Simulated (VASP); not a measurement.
Set up this calculation in VASP 6.6.1, as the native input.

* Task: single point
* Functional: PBE
* Potentials or basis: VASP PAW PBE potentials, release 64 (Pt, Cd, Sr_sv)
* Cutoff: 520 eV
* k mesh: 2 × 3 × 3
* Occupations: methfessel-paxton, width 0.15 eV
* Spin: no spin polarisation
* Dipole correction: no
* Further INCAR settings: ALGO = Normal; EDIFF = 1e-06; NBANDS = 63

The structure of Sr2CdPt2 lies in POSCAR:

```
Sr2CdPt2
1.0
    8.2440950000     -0.4346070000     -1.4656370000
   -0.7227060000      5.9271180000      0.9212460000
   -0.2535810000      1.3338790000      5.8645700000
Pt Cd Sr
4 2 4
Direct
    0.6012229483      0.6478094938      0.9372164870
    0.4452215107      0.6873536468      0.2470682968
    0.1545971054      0.6462810513      0.9527962671
    0.9678736259      0.2034239364      0.9912825509
    0.4783272314      0.1715237827      0.0034303435
    0.3135665857      0.6406398601      0.6249421324
    0.1981541201      0.1353770563      0.5745366563
    0.9116481359      0.5054613741      0.2713053080
    0.5892355570      0.2063921722      0.5283126420
    0.8338656641      0.8007910189      0.5927426644
```

The input as run:

INCAR

```
SYSTEM = Sr2CdPt2
PREC = Accurate ; ENCUT = 520
EDIFF = 1E-6 ; ISMEAR = 1
SIGMA = 0.15 ; LREAL = .FALSE.
LASPH = .TRUE. ; NELM = 100
ALGO = Normal ; ISIF = 2
LWAVE = .FALSE. ; LCHARG = .FALSE.
GGA = PE ; NBANDS = 63
```

KPOINTS

```
regular mesh
0
G
  2 3 3
  0 0 0
```

Potentials or basis: VASP PAW PBE potentials, release 64 (Pt, Cd, Sr_sv).

Command:

```sh
$ cat potpaw_PBE.64/Pt/POTCAR potpaw_PBE.64/Cd/POTCAR potpaw_PBE.64/Sr_sv/POTCAR > POTCAR
$ mpirun -np 1 vasp_std > vasp.out
```

It gave:

* Pressure: 1.7 GPa
* Largest force: 1.520 eV/Å
* Band gap on the k mesh: zero (bands 52 and 53 overlap by 0.27 eV)

Caveat: the k points lie up to 0.39 Å⁻¹ apart; spin-orbit coupling is left out, which moves the levels of the heavy elements.

Wall time 3.1 min on 1 thread of Intel(R) Xeon(R) 6975P-C (Granite Rapids) (shared host), peak memory 0.47 GiB.
